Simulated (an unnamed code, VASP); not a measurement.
# One calculation of Ta3N2, two programs

```
CELL_PARAMETERS angstrom
3.40261 0.00000 0.00000
-1.70131 2.94675 0.00000
0.00000 0.00000 7.39909
ATOMIC_POSITIONS crystal
Ta 0.00000 0.00000 0.26140
Ta 0.00000 0.00000 0.73860
Ta 0.00000 0.00000 0.00000
N 0.66667 0.33333 0.90051
N 0.66667 0.33333 0.09949
```

Alike in both runs: task single point; functional PBE; k mesh 6 × 6 × 4; occupations gaussian, width 0.1 eV; collinear spin.

|  | VASP | unnamed code |
| --- | --- | --- |
| version | VASP 6.6.1 | unnamed code |
| potentials or method | VASP PAW PBE potentials, release 64 (Ta_pv, N) | scalar-relativistic, plane waves, PAW |
| plane-wave cutoff (eV) | 520 | 420 |
| valence electrons in the cell | 43 | 49 |

VASP gave:

* gap on the k mesh at the Fermi level (eV): none
* rms of the force components (eV/Å): 8.550
* net moment per atom (μB): 0.00

**Question.** Which values does the unnamed code return?

**Answer.** gap on the k mesh at the Fermi level (eV): none; rms of the force components (eV/Å): 8.531; net moment per atom (μB): 0.00.

Atom by atom the forces differ by 0.059 eV/Å (rms over components). A gap of «none» marks a metal or a gap that the smearing closes. The functional is the same, so the differences come from potentials, cutoffs and numerics. VASP's potentials hold 43 valence electrons a cell and the unnamed code's 49, so a difference there can come from the potentials and not from the codes. The unnamed code's warnings: seeded moment not kept.

Neither program's run includes spin-orbit coupling.

Cost of the runs:

|  | VASP | unnamed code |
| --- | --- | --- |
| wall time | not given | 33 s |
| run on | 1 core | 1 thread |
| processor | Intel Xeon 6975P-C (Granite Rapids) | Arm Neoverse N1 |
| launch command | `mpirun -np 1 vasp_std > vasp.out` | `dft run input.yaml --threads 1 --pin off --max-ram 2560MiB --backend cpu --events-out ev --progress --plain --runs-dir out` |

Each time is that of a single run on a host shared with other jobs, which can slow it. A run may also have computed things that aren't shown. The unnamed code was a development build.
